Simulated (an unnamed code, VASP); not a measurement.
# Two plane-wave programs on In7O

The input INCAR:

```
PREC     = Accurate       # precision mode
ENCUT    = 600            # plane-wave cutoff, eV
EDIFF    = 1E-7           # SCF threshold, eV
ISMEAR   = 0              # smearing method
SIGMA    = 0.2            # smearing width, eV
LREAL    = F              # projectors in reciprocal space
LASPH    = T              # aspherical terms in the spheres
NELM     = 120            # most SCF steps
ALGO     = Normal         # electronic algorithm
ISIF     = 3              # what is computed and relaxed
LWAVE    = F              # write WAVECAR
LCHARG   = F              # write CHGCAR
GGA      = PE             # functional
IBRION   = 2              # ionic algorithm
NSW      = 36             # ionic steps
EDIFFG   = -0.08          # ionic threshold
GGA_COMPAT= F            
NELMIN   = 4
```

KPOINTS

```
Automatic mesh
0
Gamma
  3 3 3
```

POSCAR

```
In7O
1.0
    0.0000000000      4.6753217000      4.6753217000
    4.6753217000      0.0000000000      4.6753217000
    4.6753217000      4.6753217000      0.0000000000
In O
7 1
Direct
    0.7450184100      0.2549815900      0.2549815900
    0.2549815900      0.7450184100      0.7450184100
    0.2549815900      0.7450184100      0.2549815900
    0.7450184100      0.2549815900      0.7450184100
    0.2549815900      0.2549815900      0.7450184100
    0.7450184100      0.7450184100      0.2549815900
    0.5000000000      0.5000000000      0.5000000000
    0.0000000000      0.0000000000      0.0000000000
```

Input for the unnamed code:

```yaml
crystal:
  lattice:
    - [0.0, 4.6753217, 4.6753217]
    - [4.6753217, 0.0, 4.6753217]
    - [4.6753217, 4.6753217, 0.0]
  atoms:
    - { symbol: In, position: [0.74501841, 0.25498159, 0.25498159] }
    - { symbol: In, position: [0.25498159, 0.74501841, 0.74501841] }
    - { symbol: In, position: [0.25498159, 0.74501841, 0.25498159] }
    - { symbol: In, position: [0.74501841, 0.25498159, 0.74501841] }
    - { symbol: In, position: [0.25498159, 0.25498159, 0.74501841] }
    - { symbol: In, position: [0.74501841, 0.74501841, 0.25498159] }
    - { symbol: In, position: [0.5, 0.5, 0.5] }
    - { symbol: O, position: [0.0, 0.0, 0.0] }
basis:
  ecutwfc: 420
kpoints:
  mp_grid: { grid: [3, 3, 3] }
hamiltonian:
  xc: pbe
scf:
  occupations: { method: gaussian, width: 0.2 }
  lower_state_search: "off"
output:
  forces: true
  stress: true
  eigenvalues: true
relax:
  adjacent_minimum: "off"
  f_tol: 0.08
  max_steps: 16
  cell: { stress_tol: 0.8 }
```

Alike in both runs: task relaxation of cell and atoms; functional PBE; k mesh 3 × 3 × 3; occupations gaussian, width 0.2 eV; no spin polarisation.

|  | VASP | unnamed code |
| --- | --- | --- |
| version | VASP 6.6.1 | unnamed code |
| potentials or method | VASP PAW PBE potentials, release 64 (In_d, O), cutoff 600 eV | scalar-relativistic, plane waves, PAW |
| valence electrons in the cell | 97 | 97 |

The unnamed code gave:

| Quantity | Value |
| --- | --- |
| gap on the k mesh at the Fermi level, each at its own relaxed structure (eV) | none |
| relaxed volume (Å³/atom) | 40.23 |
| relaxed cell length with the largest relative difference (Å) | 7.692 |

Which values does VASP return?

gap on the k mesh at the Fermi level, each at its own relaxed structure (eV): none; relaxed volume (Å³/atom): 39.31; relaxed cell length with the largest relative difference (Å): 7.633.

A gap of «none» marks a metal or a gap that the smearing closes.

The k mesh is coarse, so the values compare programs but aren't converged. Noted on VASP's run: the volume moved by over 15 %.

Cost of the runs:

|  | unnamed code | VASP |
| --- | --- | --- |
| wall time | 95 s | not given |
| run on | 1 thread | 1 core |
| processor | Intel Xeon at 2.5 GHz (Skylake/Cascade Lake) | AMD EPYC 9R45 (Zen 5) |
| launch command | `dft run input.yaml --threads 1 --pin off --max-ram 2560MiB --backend cpu --events-out ev --progress --plain --runs-dir out` | `mpirun -np 1 vasp_std > vasp.out` |

Each run was timed once on a shared host, so it is rough. The unnamed code's time covers its whole relaxation, of 9 steps. The unnamed code was a development build.
